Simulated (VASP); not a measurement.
Input of a VASP 6.6.1 run:

File INCAR:

```
ALGO = Normal ; EDIFF = 1E-7
EDIFFG = -0.01 ; ENCUT = 500
GGA = CA ; GGA_COMPAT = False
IBRION = 2 ; ISIF = 3
ISMEAR = 0 ; LASPH = True
LCHARG = False ; LREAL = False
LWAVE = False ; NELM = 120
NELMIN = 4 ; NSW = 80
PREC = Accurate ; SIGMA = 0.05
```

KPOINTS

```
k-points
0
Gamma
  7 7 7
```

The input POSCAR:

```
Ag
1.0
    0.0000000000      2.0427500000      2.0427500000
    2.0427500000      0.0000000000      2.0427500000
    2.0427500000      2.0427500000      0.0000000000
Ag
1
Direct
    0.0000000000      0.0000000000      0.0000000000
```

Potentials or basis: VASP PAW LDA potentials, release 64 (Ag).

Command:

```console
$ cat potpaw_LDA.64/Ag/POTCAR > POTCAR
$ mpirun -np 1 vasp_std > vasp.out
```

Question: Predict the band gap on the k mesh.

Answer: Zero (an odd number of electrons rules out a gap without spin polarisation).

Question: Predict the space group after relaxing (to 0.1 Å).

Answer: Fm-3m (No. 225).

Question: Predict the relaxed cell.

Answer: a = 2.828 Å, b = 2.828 Å, c = 2.828 Å, α = 60.00°, β = 60.00°, γ = 60.00°.

The path:
| step | energy change (eV) | largest force (eV/Å) | pressure (GPa) | volume (Å³) |
| --- | --- | --- | --- | --- |
| 1 | 0.0000 | 0.0000 | -7.49 | 17.05 |
| 2 | -0.0055 | 0.0000 | 8.68 | 15.16 |
| 3 | -0.0267 | 0.0000 | -0.07 | 15.99 |

Caveat: the k points lie up to 0.39 Å⁻¹ apart in the final cell, too coarse for converged energies and pressures of a metal. Zero-point motion and thermal expansion aren't in these numbers.

The LDA cell relaxation behind this took 6.4 s of wall time on one MPI rank of AMD EPYC 7R13 (Zen 3). The host was shared with other jobs, which can slow a run.
